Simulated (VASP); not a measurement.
# LiBiSe2 (R-3m) in VASP: settings compared

The runs below take LiBiSe2 through single point, relaxation of cell and atoms, with PBEsol, r2SCAN+rVV10.

Everything below comes from runs of VASP 6.6.1. Logs are shortened: lines on timing, memory, paths and dates and some standing lists are left out, and cuts for length are marked.

## 1. The cell of the first run

Symmetry: R-3m, No. 166, trigonal system. Conventional cell: a = 4.079 Å, b = 4.079 Å, c = 19.462 Å, α = 90.00°, β = 90.00°, γ = 120.00°. Within 3.7 Å of Li (site symmetry -3m) lie 6 Se at 2.79 Å. Bi (site symmetry -3m) has 6 Se at 2.93 Å and 6 Li at 4.01 Å and 6 Bi at 4.08 Å within 4.1 Å. Within 3.9 Å of Se (site symmetry 3m) lie 3 Li at 2.79 Å and 3 Bi at 2.93 Å and 3 Se at 3.82 Å.

## 2. Single point, PBEsol

File INCAR:

```
ALGO     = Normal         # electronic algorithm
EDIFF    = 1E-7           # SCF threshold, eV
ENCUT    = 520            # plane-wave cutoff, eV
GGA      = PS             # functional
ISIF     = 2              # what is computed and relaxed
ISMEAR   = -1             # smearing method
LASPH    = True           # aspherical terms in the spheres
LCHARG   = False          # write CHGCAR
LREAL    = False          # projectors in reciprocal space
LWAVE    = False          # write WAVECAR
NBANDS   = 23             # bands
NELM     = 60             # most SCF steps
PREC     = Accurate       # precision mode
SIGMA    = 0.03           # smearing width, eV
```

File KPOINTS:

```
k-points
0
Gamma
  6 6 6
```

File POSCAR:

```
LiBiSe2
1.0
    2.0394950266      1.1775030026      6.4873666428
   -2.0394950266      1.1775030026      6.4873666428
    0.0000000000     -2.3550060052      6.4873666428
Li Bi Se
1 1 2
Direct
    1.0000000000      0.0000000000      0.0000000000
    0.5000000000      0.5000000000      0.5000000000
    0.2561808925      0.2561808925      0.2561808925
    0.7438191075      0.7438191075      0.7438191075
```

Potentials or basis: VASP PAW PBE potentials, release 64 (Li_sv, Bi_d, Se).

Started as:

```sh
$ cat potpaw_PBE.64/Li_sv/POTCAR potpaw_PBE.64/Bi_d/POTCAR potpaw_PBE.64/Se/POTCAR > POTCAR
$ mpirun -np 1 vasp_std > vasp.out
```

OUTCAR:

```text
EDIFF = 1E-7
   ENCUT = 520
   GGA = PS
   ISIF = 2
   ISMEAR = -1
   LASPH = True
   LREAL = False
   NELM = 60
   PREC = Accurate

 ion  position               nearest neighbor table
   1  0.000  0.000  0.000-
   2  0.500  0.500  0.500-   3 2.93   4 2.93   3 2.93   3 2.93   4 2.93   4 2.93
   3  0.256  0.256  0.256-   2 2.93   2 2.93   2 2.93
   4  0.744  0.744  0.744-   2 2.93   2 2.93   2 2.93

  LATTYP: Found a trigonal (rhomboedric) cell.
 ALAT       =     6.9015925150
 COS(alpha) =     0.8253467511

  Lattice vectors:

 A1 = (   2.0394950266,   1.1775030026,   6.4873666428)
 A2 = (  -2.0394950266,   1.1775030026,   6.4873666428)
 A3 = (   0.0000000000,  -2.3550060052,   6.4873666428)

Analysis of symmetry for initial positions (statically):
=====================================================================
 Subroutine PRICEL returns:
 Original cell was already a primitive cell.

 Routine SETGRP: Setting up the symmetry group for a
 trigonal (rhombohedral) supercell.

 Subroutine GETGRP returns: Found 12 space group operations
 (whereof 12 operations were pure point group operations)
 out of a pool of 12 trial point group operations.

The static configuration has the point symmetry D_3d.

Analysis of symmetry for dynamics (positions and initial velocities):
=====================================================================
 Subroutine PRICEL returns:
 Original cell was already a primitive cell.

 Routine SETGRP: Setting up the symmetry group for a
 trigonal (rhombohedral) supercell.

 Subroutine GETGRP returns: Found 12 space group operations
 (whereof 12 operations were pure point group operations)
 out of a pool of 12 trial point group operations.

The dynamic configuration has the point symmetry D_3d.

 Subroutine INISYM returns: Found 12 space group operations
 (whereof 12 operations are pure point group operations),
 and found     1 'primitive' translations

----------------------------------------------------------------------------------------

                                     Primitive cell

  volume of cell :      93.4769

  direct lattice vectors                    reciprocal lattice vectors
     2.039495027  1.177503003  6.487366643     0.245158725  0.141542456  0.051381917
    -2.039495027  1.177503003  6.487366643    -0.245158725  0.141542456  0.051381917
     0.000000000 -2.355006005  6.487366643     0.000000000 -0.283084912  0.051381917

  length of vectors
     6.901592515  6.901592515  6.901592515     0.287710216  0.287710216  0.287710216

  position of ions in fractional coordinates (direct lattice)
     0.000000000  0.000000000  0.000000000
     0.500000000  0.500000000  0.500000000
     0.256180892  0.256180892  0.256180892
     0.743819108  0.743819108  0.743819108

  ion indices of the primitive-cell ions
   primitive index   ion index
                 1           1
                 2           2
                 3           3
                 4           4

----------------------------------------------------------------------------------------

 KPOINTS: k-points

Automatic generation of k-mesh.
 Grid dimensions read from file:
 generate k-points for:    6    6    6

 Generating k-lattice:

  Cartesian coordinates                     Fractional coordinates (reciprocal lattice)
     0.040859787  0.023590409  0.008563653     0.166666667  0.000000000  0.000000000
    -0.040859787  0.023590409  0.008563653     0.000000000  0.166666667  0.000000000
     0.000000000 -0.047180819  0.008563653     0.000000000  0.000000000  0.166666667

  Length of vectors
     0.047951703  0.047951703  0.047951703

  Shift w.r.t. Gamma in fractional coordinates (k-lattice)
     0.000000000  0.000000000  0.000000000

 Subroutine IBZKPT returns following result:
 ===========================================

 Found     32 irreducible k-points:

 Following reciprocal coordinates:
            Coordinates               Weight
  0.000000  0.000000  0.000000      1.000000
  0.166667 -0.000000  0.000000      6.000000
  0.333333 -0.000000 -0.000000      6.000000
  0.500000 -0.000000  0.000000      3.000000
  0.166667  0.166667 -0.000000      6.000000
  0.333333  0.166667  0.000000     12.000000
[... 16 lines left out ...]
  0.500000  0.500000  0.166667      6.000000
 -0.333333  0.500000  0.166667     12.000000
 [... further k-points ...]
   k-points           NKPTS =     32   k-points in BZ     NKDIM =     32   number of bands    NBANDS=     23
   number of dos      NEDOS =    301   number of ions     NIONS =      4
   total plane-waves  NPLWV = 157464
   dimension x,y,z NGX =    54 NGY =   54 NGZ =   54
   dimension x,y,z NGXF=   108 NGYF=  108 NGZF=  108
   ions per type =               1   1   2
   NGX,Y,Z   is equivalent  to a cutoff of  13.01, 13.01, 13.01 a.u.
   NGXF,Y,Z  is equivalent  to a cutoff of  26.02, 26.02, 26.02 a.u.
 SYSTEM =  unknown system
   PREC   = accura    normal or accurate (medium, high low for compatibility)
   ISTART =      0    job   : 0-new  1-cont  2-samecut
   ICHARG =      2    charge: 1-file 2-atom 10-const
   ISPIN  =      1    spin polarized calculation?
   LNONCOLLINEAR =      F non collinear calculations
   LSORBIT =      F    spin-orbit coupling
   LASPH  =      T    aspherical Exc in radial PAW
   ENCUT  =  520.0 eV  38.22 Ry    6.18 a.u.  12.83 12.83 12.83*2*pi/ulx,y,z
   NELM   =     60;   NELMIN=  2; NELMDL= -5     # of ELM steps
   EDIFF  = 0.1E-06   stopping-criterion for ELM
   LREAL  =      F    real-space projection
   EDIFFG = 0.1E-05   stopping-criterion for IOM
   NSW    =      0    number of steps for IOM
   IBRION =     -1    ionic relax: 0-MD 1-quasi-New 2-CG
   NFREE  =      0    steps in history (QN), initial steepest desc. (CG)
   ISIF   =      2    stress and relaxation
   ISYM   =      2    0-nonsym 1-usesym 2-fastsym
   POTIM  = 0.5000    time-step for ionic-motion
   TEBEG  =    0.0;   TEEND  =   0.0 temperature during run
   PSTRESS=    0.0 pullay stress
   NELECT =      30.0000    total number of electrons
   NUPDOWN=      -1.0000    fix difference up-down
   EMIN   =  10.00;   EMAX   =-10.00  energy-range for DOS
   EFERMI =   0.00;   METHOD = LEGACY
   ISMEAR =    -1;   SIGMA  =   0.03  broadening in eV -4-tet -1-fermi 0-gaus
   EFERMI_NEDOS =   21; number of points for ismear=-14 and -15
   IALGO  =     38    algorithm
   IMIX   =      4    mixing-type and parameters
     AMIX     =   0.40;   BMIX     =  1.00
     AMIX_MAG =   1.60;   BMIX_MAG =  1.00
  volume/ion in A,a.u.               =      23.37       157.70
  Fermi-wavevector in a.u.,A,eV,Ry     =   1.120849  2.118098 17.093034  1.256303
  Thomas-Fermi vector in A             =   2.257498
   LORBIT       =      0    0 simple, 1 ext, 2 COOP (PROOUT), +10 PAW based schemes
   GGA     = PS    functional components
   LHFCALC =     F    Hartree Fock is set to
   AEXX    =    0.0000 exact exchange contribution
   IVDW    =     0    specifies the selected vdW correction
   LEPSILON=     F    determine dielectric tensor
   LRPA    =     F    only Hartree local field effects (RPA)
 non-spin polarized calculation
  energy-cutoff  :      520.00
  volume of cell :       93.48
 maximum number of plane-waves:      2544
 NGX is ok and might be reduce to    54

 number of electron      29.9999998 magnetization

 Free energy of the ion-electron system (eV)
  ---------------------------------------------------
  ext. energy  EPLUGINS =         0.00000000
  ---------------------------------------------------
  free energy    TOTEN  =       -16.89228033 eV

  energy without entropy =      -16.89228032  energy(sigma->0) =      -16.89228033

 E-fermi :   4.7834     XC(G=0):  -9.5837

 val. band max:        4.3378327898   @ k =   0.5000   0.5000   0.5000
 cond. band min:       5.2287249508   @ k =   0.5000   0.5000   0.5000
 fundamental gap:      0.8908921610
 Fermi energy:         4.7834370413

 k-point     1 :       0.0000    0.0000    0.0000
  band No.  band energies     occupation
      1     -40.8807      2.00000
      2     -18.5705      2.00000
      3     -18.5705      2.00000
      4     -18.5633      2.00000
      5     -18.5494      2.00000
      6     -18.5494      2.00000
[... 15 lines left out ...]
     22      11.5108      0.00000
     23      11.5112      0.00000

 k-point     2 :       0.1667   -0.0000    0.0000
  band No.  band energies     occupation
      1     -40.8807      2.00000
      2     -18.5743      2.00000
      3     -18.5631      2.00000
      4     -18.5586      2.00000
      5     -18.5538      2.00000
      6     -18.5499      2.00000
[... 15 lines left out ...]
     22      11.3891      0.00000
     23      11.5368      0.00000

 k-point     3 :       0.3333   -0.0000   -0.0000
  band No.  band energies     occupation
      1     -40.8805      2.00000
      2     -18.5846      2.00000
      3     -18.5627      2.00000
      4     -18.5558      2.00000
      5     -18.5463      2.00000
      6     -18.5432      2.00000
[... 15 lines left out ...]
     22      11.7843      0.00000
     23      12.0965      0.00000

 k-point     4 :       0.5000   -0.0000    0.0000
  band No.  band energies     occupation
      1     -40.8804      2.00000
      2     -18.5905      2.00000
      3     -18.5659      2.00000
      4     -18.5562      2.00000
      5     -18.5407      2.00000
      6     -18.5358      2.00000
[... 15 lines left out ...]
     22      11.9771      0.00000
     23      12.8227      0.00000

 k-point     5 :       0.1667    0.1667   -0.0000
  band No.  band energies     occupation
      1     -40.8807      2.00000
      2     -18.5743      2.00000
      3     -18.5631      2.00000
      4     -18.5586      2.00000
      5     -18.5538      2.00000
      6     -18.5498      2.00000
[... 15 lines left out ...]
     22      11.5662      0.00000
     23      12.0624      0.00000

 k-point     6 :       0.3333    0.1667    0.0000
  band No.  band energies     occupation
      1     -40.8805      2.00000
      2     -18.5775      2.00000
      3     -18.5611      2.00000
      4     -18.5581      2.00000
      5     -18.5536      2.00000
      6     -18.5442      2.00000
[... 15 lines left out ...]
     22      11.7702      0.00000
     23      12.5378      0.00000

 k-point     7 :       0.5000    0.1667    0.0000
  band No.  band energies     occupation
      1     -40.8803      2.00000
      2     -18.5827      2.00000
      3     -18.5614      2.00000
      4     -18.5602      2.00000
      5     -18.5462      2.00000
      6     -18.5386      2.00000
[... 353 lines left out ...]
     22      11.7222      0.00000
     23      12.2954      0.00000

 k-point    21 :      -0.3333    0.3333    0.1667
  band No.  band energies     occupation
      1     -40.8803      2.00000
      2     -18.5827      2.00000
      3     -18.5614      2.00000
      4     -18.5602      2.00000
      5     -18.5462      2.00000
      6     -18.5386      2.00000
[... 15 lines left out ...]
     22      12.0942      0.00000
     23      13.0037      0.00000

 k-point    22 :      -0.1667    0.3333    0.1667
  band No.  band energies     occupation
      1     -40.8803      2.00000
      2     -18.5827      2.00000
      3     -18.5614      2.00000
      4     -18.5602      2.00000
      5     -18.5462      2.00000
      6     -18.5386      2.00000
[... 15 lines left out ...]
     22      12.4332      0.00000
     23      13.5450      0.00000

 k-point    23 :       0.5000    0.5000    0.1667
  band No.  band energies     occupation
      1     -40.8804      2.00000
      2     -18.5846      2.00000
      3     -18.5627      2.00000
      4     -18.5558      2.00000
      5     -18.5463      2.00000
      6     -18.5432      2.00000
[... 15 lines left out ...]
     22      12.4416      0.00000
     23      12.7624      0.00000

 k-point    24 :      -0.3333    0.5000    0.1667
  band No.  band energies     occupation
      1     -40.8803      2.00000
      2     -18.5827      2.00000
      3     -18.5614      2.00000
      4     -18.5602      2.00000
      5     -18.5462      2.00000
      6     -18.5386      2.00000
[... 15 lines left out ...]
     22      12.1580      0.00000
     23      12.7019      0.00000

 [... further k-points ...]
[... 5 lines left out ...]
  --------------------------------------------------------------------------------------
  -------------------------------------------------------------------------------------
  Total        0.0420095      0.0420095      0.0273932      0.0000000     -0.0000000      0.0000000
  in kB        0.7200358      0.7200358      0.4695142      0.0000000     -0.0000000      0.0000000
  external PRESSURE =       0.6365286 kB  Pullay stress =       0.0000000 kB

 VOLUME and BASIS-vectors are now :
 -----------------------------------------------------------------------------
  energy-cutoff  :      520.00
  volume of cell :       93.48
      direct lattice vectors                 reciprocal lattice vectors
     2.039495027  1.177503003  6.487366643     0.245158725  0.141542456  0.051381917
    -2.039495027  1.177503003  6.487366643    -0.245158725  0.141542456  0.051381917
     0.000000000 -2.355006005  6.487366643     0.000000000 -0.283084912  0.051381917

 POSITION                                       TOTAL-FORCE (eV/Angst)
 -----------------------------------------------------------------------------------
      0.00000      0.00000      0.00000        -0.000000      0.000000     -0.000000
      0.00000      0.00000      9.73105         0.000000     -0.000000     -0.000000
      0.00000      0.00000      4.98582        -0.000000      0.000000      0.007741
      0.00000      0.00000     14.47628        -0.000000      0.000000     -0.007741
 -----------------------------------------------------------------------------------
    total drift:                               -0.000000     -0.000000      0.000000

  FREE ENERGIE OF THE ION-ELECTRON SYSTEM (eV)
  ---------------------------------------------------
  free  energy   TOTEN  =       -16.8922803268 eV

  energy  without entropy=      -16.8922803236  energy(sigma->0) =      -16.89228033
```

Run time: 3.3 min. Hardware: 1 thread of Intel Xeon Platinum 8375C at 2.90GHz (Ice Lake), shared host; peak memory 0.42 GiB.

Results:

```
Free energy            : -16.8923 eV
Largest force          : 0.008 eV/Å
Band gap on the k mesh : 0.89 eV
```

Forces in eV/Å, atoms in the order of the input:
```
Li   0.000  0.000  0.000
Bi   0.000  0.000  0.000
Se   0.000  0.000  0.008
Se   0.000  0.000 -0.008
```

Caveat: the cutoff is under 1.25 times the usual one of these potentials, so pressure, stress and relaxed cells hold a basis-set (Pulay) error; the PAW data sets were made with another functional, which shifts forces and pressure a little; spin-orbit coupling is left out, which moves the levels of the heavy elements. A k mesh can miss the band edges.

## 3. Single point, r2SCAN+rVV10

This run uses another cell than the first one, of 23.84 Å³/atom.

File POSCAR:

```
LiBiSe2
1.0
    2.0482583056      1.1825624841      6.5605507394
   -2.0482583056      1.1825624841      6.5605507394
    0.0000000000     -2.3651249682      6.5605507394
Li Bi Se
1 1 2
Direct
    1.0000000000      0.0000000000      0.0000000000
    0.5000000000      0.5000000000      0.5000000000
    0.2551675880      0.2551675880      0.2551675880
    0.7448324120      0.7448324120      0.7448324120
```

File INCAR.step1:

```
PREC     = Accurate       # precision mode
ENCUT    = 520            # plane-wave cutoff, eV
ISMEAR   = -1             # smearing method
SIGMA    = 0.03           # smearing width, eV
LREAL    = F              # projectors in reciprocal space
LASPH    = T              # aspherical terms in the spheres
NELM     = 60             # most SCF steps
NBANDS   = 23             # bands
GGA      = PE             # functional
ALGO     = Normal         # electronic algorithm
EDIFF    = 1E-4           # SCF threshold, eV
LWAVE    = T              # write WAVECAR
LCHARG   = F              # write CHGCAR
```

File INCAR.step2:

```
PREC     = Accurate       # precision mode
ENCUT    = 520            # plane-wave cutoff, eV
EDIFF    = 1E-6           # SCF threshold, eV
ISMEAR   = -1             # smearing method
SIGMA    = 0.03           # smearing width, eV
LREAL    = F              # projectors in reciprocal space
LASPH    = T              # aspherical terms in the spheres
NELM     = 60             # most SCF steps
ALGO     = Normal         # electronic algorithm
ISIF     = 2              # what is computed and relaxed
LWAVE    = F              # write WAVECAR
LCHARG   = F              # write CHGCAR
METAGGA  = R2SCAN         # meta-GGA
LMIXTAU  = T            
LUSE_VDW = T            
IVDW_NL  = 2            
BPARAM   = 11.95        
CPARAM   = 0.0093       
NBANDS   = 23             # bands
ISTART   = 1
```

File KPOINTS:

```
regular mesh
0
Gamma
  6 6 6
```

Potentials or basis: VASP PAW PBE potentials, release 64 (Li_sv, Bi_d, Se).

Started as:

```sh
$ cat potpaw_PBE.64/Li_sv/POTCAR potpaw_PBE.64/Bi_d/POTCAR potpaw_PBE.64/Se/POTCAR > POTCAR
$ cp INCAR.step1 INCAR
$ mpirun -np 1 vasp_std > vasp.out
$ cp INCAR.step2 INCAR
$ mpirun -np 1 vasp_std > vasp.out
```

Wall time 19 min (1 thread of Intel Xeon Platinum 8375C at 2.90GHz (Ice Lake), shared host); peak memory 1 GiB.

The run converged. Its results:

```
Free energy            : -92.0431 eV
Largest force          : 0.046 eV/Å
Band gap on the k mesh : 1.34 eV
```

Forces in eV/Å, atoms in the order of the input:
```
Li   0.000  0.000  0.000
Bi   0.000  0.000  0.000
Se   0.000  0.000  0.046
Se   0.000  0.000 -0.046
```

Levels at points of the mesh, in eV from the valence-band top:
```csv
k point,band 12,band 13,band 14,band 15,band 16,band 17,band 18,band 19
"(0.00, 0.00, 0.00)",-1.47,-1.40,-1.12,-1.12,1.62,2.32,2.32,6.48
"(0.50, 0.00, 0.00)",-2.87,-2.70,-1.70,-1.14,2.18,3.71,4.13,5.57
"(0.50, 0.50, 0.00)",-3.06,-2.20,-1.04,-1.00,1.81,2.74,3.13,4.44
"(0.50, 0.50, 0.50)",-1.65,-0.93,-0.93,0.00,1.34,2.49,2.49,5.48
```

Caveat: the cutoff is under 1.25 times the usual one of these potentials, so pressure, stress and relaxed cells hold a basis-set (Pulay) error; the PAW data sets were made with another functional, which shifts forces and pressure a little; spin-orbit coupling is left out, which moves the levels of the heavy elements.

(Continued in part 2 of 2.)
